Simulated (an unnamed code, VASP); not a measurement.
Ga4O: VASP beside the unnamed code

```
Ga O
1.0
    -2.47306    2.47306    3.45978
     2.47306   -2.47306    3.45978
     2.47306    2.47306   -3.45978
Ga O
4 1
Direct
  0.71076 0.71076 0.00000
  0.50000 0.00000 0.50000
  0.00000 0.50000 0.50000
  0.28924 0.28924 0.00000
  0.00000 0.00000 0.00000
```

Alike in both runs: functional PBE; k mesh 12 × 12 × 12; occupations gaussian, width 0.1 eV; no spin polarisation.

The unnamed code relaxed the structure, and its values are those at the end. VASP's run is a single point on that final structure, the one shown.

```csv
,VASP,unnamed code
version,VASP 6.6.1,unnamed code
potentials or method,"VASP PAW PBE potentials, release 64 (Ga_d, O)","scalar-relativistic, plane waves, PAW"
plane-wave cutoff (eV),520,420
valence electrons in the cell,58,58
```

The unnamed code gave:

| Property | Result |
| --- | --- |
| gap on the k mesh at the Fermi level (eV) | none |
| pressure (GPa) | 0.0 |
| rms of the force components (eV/Å) | 0.000 |

What did VASP give for the same quantities?

gap on the k mesh at the Fermi level (eV): none; pressure (GPa): 0.2; rms of the force components (eV/Å): 0.016.

A gap of «none» marks a metal or a gap that the smearing closes.

How long it took:

- unnamed code: 5.4 min of wall time on 1 thread of an Intel Xeon at 2.5 GHz (Skylake/Cascade Lake), started by `dft run input.yaml --threads 1 --pin off --max-ram 2560MiB --backend cpu --events-out ev --progress --plain --runs-dir out`.

Each time is that of a single run on a shared host, so it is rough. The unnamed code's time covers its whole relaxation, of 6 steps. The unnamed code was a development build. These times show the scale of the cost.
